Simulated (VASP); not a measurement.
A run of VASP 6.6.1:

INCAR

```
SYSTEM = MoS2
PREC = Accurate ; ENCUT = 500
EDIFF = 1E-6 ; ISMEAR = 0
SIGMA = 0.1 ; LREAL = .False.
LASPH = .True. ; NELM = 120
ALGO = Normal ; ISIF = 2
LWAVE = .False. ; LCHARG = .False.
GGA = PS ; NBANDS = 20
GGA_COMPAT = .False.
```

Contents of KPOINTS:

```
regular mesh
0
Gamma
  18 18 8
  0 0 0
```

Contents of POSCAR:

```
MoS2
1.0
    3.1411847089      0.0000000000      0.0000000000
   -1.5705923545      2.7203457559      0.0000000000
    0.0000000000      0.0000000000      6.1247118881
Mo S
1 2
Direct
    0.0000000000      0.0000000000      0.5000000000
    0.3333333333      0.6666666667      0.2410625331
    0.6666666667      0.3333333333      0.7589374669
```

Potentials or basis: VASP PAW PBE potentials, release 64 (Mo_sv, S).

Command:

```bash
$ cat potpaw_PBE.64/Mo_sv/POTCAR potpaw_PBE.64/S/POTCAR > POTCAR
$ mpirun -np 1 vasp_std > vasp.out
```

Hardware: 1 thread of Intel(R) Xeon(R) Processor (Emerald Rapids), with other jobs on the host.

Question: Estimate the wall time of this run.

Answer: Run time: 120 s on 1 thread of Intel(R) Xeon(R) Processor (Emerald Rapids), with other jobs on the host, peak memory 0.35 GiB. Counts: scf iterations 14, k points 266.
